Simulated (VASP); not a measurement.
CaOsC2, 4 atoms in the cell. Symmetry: P-6m2, No. 187, hexagonal system. The conventional cell has a = 3.463 Å, b = 3.463 Å, c = 6.061 Å, α = 90.00°, β = 90.00°, γ = 120.00°. Within 3.1 Å of Ca (site symmetry -6m2) lie 2 C at 2.32 Å. Os (site symmetry -6m2) has 6 C at 2.12 Å within 2.8 Å. C (site symmetry 3m) has 1 C at 1.43 Å within 1.9 Å. 

```yaml
Program: VASP 6.6.1
Task: relaxation of cell and atoms
Functional: PBE
Potentials_or_basis: VASP PAW PBE potentials, release 64 (Ca_sv, Os, C)
Cutoff: 600 eV
k_mesh: 15 × 15 × 8
Occupations: gaussian, width 0.1 eV
Spin: no spin polarisation
Dipole_correction: no
Further_INCAR_settings: ALGO = Normal; EDIFF = 1e-06; IBRION = 2; EDIFFG = -0.01; NSW = 100; ISIF = 3
```

Potentials or basis: VASP PAW PBE potentials, release 64 (Ca_sv, Os, C).

Launch:

```console
$ cat potpaw_PBE.64/Ca_sv/POTCAR potpaw_PBE.64/Os/POTCAR potpaw_PBE.64/C/POTCAR > POTCAR
$ mpirun -np 1 vasp_std > vasp.out
```

Hardware: 1 thread of Intel Xeon 8481C, with other jobs on the host.

How long does it take, and how much memory?

Wall time 7.2 min on 1 thread of Intel Xeon 8481C, on a shared host, peak memory 0.37 GiB. Counts: scf iterations 45, k points 135, ion steps 5.
